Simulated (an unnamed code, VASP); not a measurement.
**SiGe3 in VASP and in the unnamed code**

```
Si Ge
1.0
     0.00000    3.30146    3.30146
     3.30146    0.00000    3.30146
     3.30146    3.30146    0.00000
Si Ge
1 3
Direct
  0.50000 0.50000 0.50000
  0.25000 0.25000 0.25000
  0.75000 0.75000 0.75000
  0.00000 0.00000 0.00000
```

Alike in both runs: functional PBE; k mesh 5 × 5 × 5; occupations gaussian, width 0.2 eV; no spin polarisation.

The unnamed code relaxed the structure, and its values are those at the end. VASP's run is a single point on that final structure, the one shown.

```csv
,VASP,unnamed code
version,VASP 6.6.1,unnamed code
potentials or method,"VASP PAW PBE potentials, release 64 (Si, Ge_d)","scalar-relativistic, plane waves, PAW"
plane-wave cutoff (eV),500,420
valence electrons in the cell,46,46
```

|  | VASP | unnamed code | unnamed code less VASP |
| --- | --- | --- | --- |
| gap on the k mesh at the Fermi level (eV) | none | none | - |
| pressure (GPa) | -0.6 | -0.6 | +0.02 |

A gap of «none» marks a metal or a gap that the smearing closes. With one functional, cell and mesh, what is left measures potentials, basis and numerics.

Cost of the runs:

- unnamed code: 3.1 s of wall time on 1 thread of an Intel Xeon 6975P-C (Granite Rapids), started by `dft run input.yaml --threads 1 --pin off --max-ram 2560MiB --backend cpu --events-out ev --progress --plain --runs-dir out`.

Each run was timed once on a shared host, so it is rough. The unnamed code's time covers its whole relaxation, of 3 steps. The unnamed code was a development build.
